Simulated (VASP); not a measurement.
Here is a VASP 6.6.1 calculation.

INCAR

```
PREC = Accurate
ENCUT = 520
EDIFF = 1E-7
ISMEAR = 0
SIGMA = 0.1
LREAL = F
LASPH = T
NELM = 60
ALGO = Normal
ISIF = 2
LWAVE = F
LCHARG = T
GGA = PE
LELF = T
LVHAR = T
NBANDS = 12
```

KPOINTS

```
regular mesh
0
Gamma
  12 12 12
```

The input POSCAR:

```
Be2H3
1.0
    2.0115928877      1.1613936952      3.0468562408
   -2.0115928877      1.1613936952      3.0468562408
    0.0000000000     -2.3227873904      3.0468562408
Be H
2 3
Direct
    0.3655685991      0.3655685991      0.3655685991
    0.6344314009      0.6344314009      0.6344314009
    0.0000000000      0.3154897008      0.6845102992
    0.6845102992      0.0000000000      0.3154897008
    0.3154897008      0.6845102992      0.0000000000
```

Potentials or basis: VASP PAW PBE potentials, release 64 (Be, H).

Run with:

```sh
$ cat potpaw_PBE.64/Be/POTCAR potpaw_PBE.64/H/POTCAR > POTCAR
$ mpirun -np 1 vasp_std > vasp.out
```

(1) Estimate the pressure.

(2) Predict the band gap on the k mesh.

(3) Estimate the largest force.

Answers

(1) 0.0 GPa.

(2) zero (an odd number of electrons rules out a gap without spin polarisation).

(3) 0.009 eV/Å.

Caveat: an odd number of electrons without spin polarisation forces a metal; a magnetic or distorted state may lie lower.

The PBE single point behind this (5 atoms in its input) took 31 s (wall time) on one MPI rank of Intel Xeon 6975P-C (Granite Rapids). The host was shared, so the time is rough.
